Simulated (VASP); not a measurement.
**MgSe (an interface model): single point with PBEsol**

System: MgSe (an interface model).

```
Mg Se
1.0
     4.19800    0.00000    0.00000
    -2.09900    3.63557    0.00000
     0.00000    0.00000   27.42120
Mg Se
8 8
Direct
  0.00000 0.00000 0.00000
  0.33333 0.66667 0.12500
  0.66667 0.33333 0.25000
  0.00000 0.00000 0.37500
  0.33333 0.66667 0.50000
  0.00000 0.00000 0.62500
  0.66667 0.33333 0.75000
  0.33333 0.66667 0.87500
  0.00000 0.00000 0.09375
  0.33333 0.66667 0.21875
  0.66667 0.33333 0.34375
  0.00000 0.00000 0.46875
  0.33333 0.66667 0.59375
  0.00000 0.00000 0.71875
  0.66667 0.33333 0.84375
  0.33333 0.66667 0.96875
```

```json
{
  "Program": "VASP 6.6.1",
  "Task": "single point",
  "Functional": "PBEsol",
  "Potentials or basis": "VASP PAW PBE potentials, release 64 (Mg, Se)",
  "Cutoff": "520 eV",
  "k mesh": "9 × 9 × 1",
  "Occupations": "gaussian, width 0.03 eV",
  "Spin": "no spin polarisation"
}
```

```
Pressure               : 0.0 GPa
Largest force          : 0.046 eV/Å
Band gap on the k mesh : 2.53 eV
```

Forces in eV/Å, atoms in the order of the input:
```
Mg   0.000  0.000  0.019
Mg   0.000  0.000 -0.046
Mg   0.000  0.000 -0.008
Mg   0.000  0.000 -0.009
Mg   0.000  0.000  0.019
Mg   0.000  0.000 -0.046
Mg   0.000  0.000 -0.008
Mg   0.000  0.000 -0.009
Se   0.000  0.000  0.025
Se   0.000  0.000  0.008
Se   0.000  0.000  0.009
Se   0.000  0.000  0.003
Se   0.000  0.000  0.025
Se   0.000  0.000  0.008
Se   0.000  0.000  0.009
Se   0.000  0.000  0.003
```

Levels at points of the mesh, in eV from the valence-band top:
```csv
k point,band 30,band 31,band 32,band 33,band 34,band 35
"(0.00, 0.00, 0.00)",-0.01,0.00,0.00,2.53,3.27,3.33
```

Run time: 4.5 min on 1 thread of Intel Xeon 8481C (shared host), peak memory 0.59 GiB.

Caveat: the PAW data sets were made with another functional, which shifts forces and pressure a little.
